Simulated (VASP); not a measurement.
The system is CdS.

```
Cd S
1.0
     4.15000    0.00000    0.00000
    -2.07500    3.59401    0.00000
     0.00000    0.00000    6.73700
Cd S
2 2
Cartesian
  0.0000 2.3960 0.0000
  2.0750 1.1980 3.3685
  0.0000 2.3960 2.5264
  2.0750 1.1980 5.8949
```

* Program: VASP 6.6.1
* Task: relaxation of cell and atoms
* Functional: LDA
* Potentials or basis: VASP PAW LDA potentials, release 64 (Cd_sv_GW, S)
* Cutoff: 630 eV
* k mesh: 12 × 12 × 6
* Occupations: fermi-dirac, width 0.1 eV
* Spin: no spin polarisation

At the start: pressure -3.1 GPa; volume 25.12 Å³/atom.

Question: How do energy, volume and symmetry change on relaxing?

Answer: Over 13 steps the energy falls by 13.0 meV/atom and the volume is 23.87 Å³/atom (-5.0 %); space group P6_3mc (No. 186, to 0.1 Å) before and after.

The path:
```csv
step,energy change (eV),largest force (eV/Å),pressure (GPa),volume (Å³)
1,0.0000,0.0622,-3.14,100.48
2,-0.0422,0.0026,1.56,93.49
3,-0.0518,0.0210,0.01,95.50
4,-0.0519,0.0001,0.00,95.52
5,-0.0519,0.0033,0.00,95.51
6,-0.0519,0.0020,0.00,95.51
7,-0.0518,0.0125,0.01,95.51
8,-0.0519,0.0033,0.00,95.51
9,-0.0519,0.0032,0.00,95.51
10,-0.0519,0.0011,0.02,95.48
11,-0.0519,0.0022,0.02,95.48
12,-0.0519,0.0016,0.02,95.49
13,-0.0519,0.0007,0.01,95.50
```

Final structure:
```cif
data_structure
_symmetry_space_group_name_H-M 'P 1'
_symmetry_Int_Tables_number 1
_cell_length_a 4.0751
_cell_length_b 4.0751
_cell_length_c 6.6402
_cell_angle_alpha 90.000
_cell_angle_beta 90.000
_cell_angle_gamma 120.000
_cell_volume 95.50
loop_
_atom_site_label
_atom_site_type_symbol
_atom_site_fract_x
_atom_site_fract_y
_atom_site_fract_z
_atom_site_occupancy
Cd1 Cd 0.33333 0.66667 0.99946 1
Cd2 Cd 0.66667 0.33333 0.49946 1
S1 S 0.33333 0.66667 0.37554 1
S2 S 0.66667 0.33333 0.87554 1
```

The LDA cell relaxation behind this (4 atoms in its input) took 36 min of wall time on one MPI rank of Intel Xeon Platinum 8259CL (Skylake/Cascade Lake). Launch command: `mpirun -np 1 vasp_std > vasp.out`. The host was shared, so the time is rough.
